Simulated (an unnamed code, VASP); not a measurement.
# Be4H7: VASP beside the unnamed code

INCAR

```
SYSTEM = Be4H7
PREC = Accurate
ENCUT = 600
EDIFF = 1E-7
ISMEAR = 0
SIGMA = 0.1
LREAL = .False.
LASPH = .True.
NELM = 120
ALGO = Normal
ISIF = 3
LWAVE = .False.
LCHARG = .False.
GGA = PE
IBRION = 2
NSW = 100
EDIFFG = -0.01
GGA_COMPAT = .False.
NELMIN = 4
```

The input KPOINTS:

```
Automatic mesh
0
Gamma
  10 10 8
  0 0 0
```

The input POSCAR:

```
Be4H7
1.0
    2.1547053588     -7.4045247502      0.0000000000
    2.1547053588      7.4045247502      0.0000000000
    0.0000000000      0.0000000000      4.6715496464
Be H
4 7
Direct
    0.0903970600      0.9096029400      0.5000000000
    0.9096029400      0.0903970600      0.5000000000
    0.1914662934      0.8085337066      0.0000000000
    0.8085337066      0.1914662934      0.0000000000
    0.0000000000      0.0000000000      0.5000000000
    0.1330756185      0.8669243815      0.7614167482
    0.1330756185      0.8669243815      0.2385832518
    0.8669243815      0.1330756185      0.7614167482
    0.8669243815      0.1330756185      0.2385832518
    0.0000000000      0.5000000000      0.0000000000
    0.5000000000      0.0000000000      0.0000000000
```

Input for the unnamed code:

```yaml
crystal:
  lattice:
    - [2.1547053588, -7.4045247502, 0.0]
    - [2.1547053588, 7.4045247502, 0.0]
    - [0.0, 0.0, 4.6715496464]
  atoms:
    - { symbol: Be, position: [0.09039706, 0.90960294, 0.5] }
    - { symbol: Be, position: [0.90960294, 0.09039706, 0.5] }
    - { symbol: Be, position: [0.1914662934, 0.8085337066, 0.0] }
    - { symbol: Be, position: [0.8085337066, 0.1914662934, 0.0] }
    - { symbol: H, position: [0.0, 0.0, 0.5] }
    - { symbol: H, position: [0.1330756185, 0.8669243815, 0.7614167482] }
    - { symbol: H, position: [0.1330756185, 0.8669243815, 0.2385832518] }
    - { symbol: H, position: [0.8669243815, 0.1330756185, 0.7614167482] }
    - { symbol: H, position: [0.8669243815, 0.1330756185, 0.2385832518] }
    - { symbol: H, position: [0.0, 0.5, 0.0] }
    - { symbol: H, position: [0.5, 0.0, 0.0] }
basis:
  ecutwfc: 420
kpoints:
  mp_grid: { grid: [10, 10, 8] }
hamiltonian:
  xc: pbe
scf:
  occupations: { method: gaussian, width: 0.1 }
output:
  forces: true
  stress: true
  eigenvalues: true
  write_density: true
  write_potential: true
  elf: true
  volumetric_format: npy
relax:
  adjacent_minimum: "off"
  f_tol: 0.01
  max_steps: 80
  cell: { stress_tol: 0.05 }
```

Alike in both runs: task relaxation of cell and atoms; functional PBE; k mesh 10 × 10 × 8; occupations gaussian, width 0.1 eV; no spin polarisation.

```csv
,VASP,unnamed code
version,VASP 6.6.1,unnamed code
potentials or method,"VASP PAW PBE potentials, release 64 (Be, H)","scalar-relativistic, plane waves, PAW"
plane-wave cutoff (eV),600,420
valence electrons in the cell,15,15
```

|  | VASP | unnamed code | unnamed code less VASP |
| --- | --- | --- | --- |
| gap on the k mesh at the Fermi level, each at its own relaxed structure (eV) | none | none | - |
| relaxed volume (Å³/atom) | 13.62 | 13.61 | -0.011 |
| relaxed length of the cell vector where the two differ most in proportion (Å) | 7.723 | 7.718 | -0.0049 |

A gap of «none» marks a metal or a gap that the smearing closes.

Run times:

|  | VASP | unnamed code |
| --- | --- | --- |
| wall time | not given | 105 s |
| run on | 1 core | 1 thread |
| processor | virtual AMD Turin | Arm Neoverse V1 |
| launch command | `mpirun -np 1 vasp_std > vasp.out` | `dft run input.yaml --threads 1 --pin off --max-ram 2560MiB --backend cpu --events-out ev --progress --plain --runs-dir out` |

Each time is that of a single run on a host shared with other jobs, which can slow it. The unnamed code's time covers its whole relaxation, of 4 steps. The unnamed code was a development build.
